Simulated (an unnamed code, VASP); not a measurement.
## Cd2SnO3 in VASP and in the unnamed code

File INCAR:

```
PREC = Accurate
ENCUT = 600
EDIFF = 1E-7
ISMEAR = 0
SIGMA = 0.1
LREAL = F
LASPH = T
NELM = 100
ALGO = Normal
ISIF = 3
LWAVE = F
LCHARG = F
GGA = PE
IBRION = 2
NSW = 90
EDIFFG = -0.04
```

File KPOINTS:

```
Automatic mesh
0
Gamma
  6 6 2
```

Contents of POSCAR:

```
Cd2SnO3
1.0
    4.0925967300      0.0000000000      0.0000000000
   -2.0462983600      3.5442927300      0.0000000000
    0.0000000000      0.0000000000      8.2605222400
Cd Sn O
2 1 3
Direct
    0.6666666700      0.3333333300      0.2494100000
    0.6666666700      0.3333333300      0.7505900000
    0.0000000000      0.0000000000      0.0000000000
    0.0000000000      0.0000000000      0.5000000000
    0.3333333300      0.6666666700      0.0000000000
    0.3333333300      0.6666666700      0.5000000000
```

Input for the unnamed code:

```yaml
crystal:
  lattice:
    - [4.09259673, 0.0, 0.0]
    - [-2.04629836, 3.54429273, 0.0]
    - [0.0, 0.0, 8.26052224]
  atoms:
    - { symbol: Cd, position: [0.66666667, 0.33333333, 0.24941] }
    - { symbol: Cd, position: [0.66666667, 0.33333333, 0.75059] }
    - { symbol: Sn, position: [0.0, 0.0, 0.0] }
    - { symbol: O, position: [0.0, 0.0, 0.5] }
    - { symbol: O, position: [0.33333333, 0.66666667, 0.0] }
    - { symbol: O, position: [0.33333333, 0.66666667, 0.5] }
basis:
  ecutwfc: 420
kpoints:
  mp_grid: { grid: [6, 6, 2] }
hamiltonian:
  xc: pbe
scf:
  occupations: { method: gaussian, width: 0.1 }
  lower_state_search: "off"
output:
  forces: true
  stress: true
  eigenvalues: true
relax:
  adjacent_minimum: "off"
  f_tol: 0.04
  max_steps: 70
  cell: { stress_tol: 0.4 }
```

Change from the starting cell: species swapped into the La2Al3Ge type (P-6m2, No. 187).

Alike in both runs: task relaxation of cell and atoms; functional PBE; k mesh 6 × 6 × 2; occupations gaussian, width 0.1 eV; no spin polarisation.

|  | VASP | unnamed code |
| --- | --- | --- |
| version | VASP 6.6.1 | unnamed code |
| potentials or method | VASP PAW PBE potentials, release 64 (Cd, Sn_d, O) | scalar-relativistic, plane waves, PAW |
| plane-wave cutoff (eV) | 600 | 420 |
| valence electrons in the cell | 56 | 72 |

```csv
,VASP,unnamed code,unnamed code less VASP
"gap on the k mesh at the Fermi level, each at its own relaxed structure (eV)",none,none,-
relaxed volume (Å³/atom),16.50,16.58,+0.076
relaxed length of the cell vector where the two differ most in proportion (Å),7.947,8.023,+0.0761
```

A gap of «none» marks a metal or a gap that the smearing closes. VASP's potentials hold 56 valence electrons a cell and the unnamed code's 72, so a difference there can come from the potentials and not from the codes.

The k mesh is coarse, so the values compare programs but aren't converged. Noted on VASP's run: the volume moved by over 15 %.

Cost of the runs:

|  | VASP | unnamed code |
| --- | --- | --- |
| wall time | not given | 79 s |
| run on | 1 core | 1 thread |
| processor | AMD EPYC 7R13 (Zen 3) | Intel Xeon at 2.7 GHz |
| launch command | `mpirun -np 1 vasp_std > vasp.out` | `dft run input.yaml --threads 1 --pin off --max-ram 2560MiB --backend cpu --events-out ev --progress --plain --runs-dir out` |

Each time is that of a single run on a shared host, so it is rough. The unnamed code's time covers its whole relaxation, of 10 steps. The unnamed code was a development build. These times show the scale of the cost.
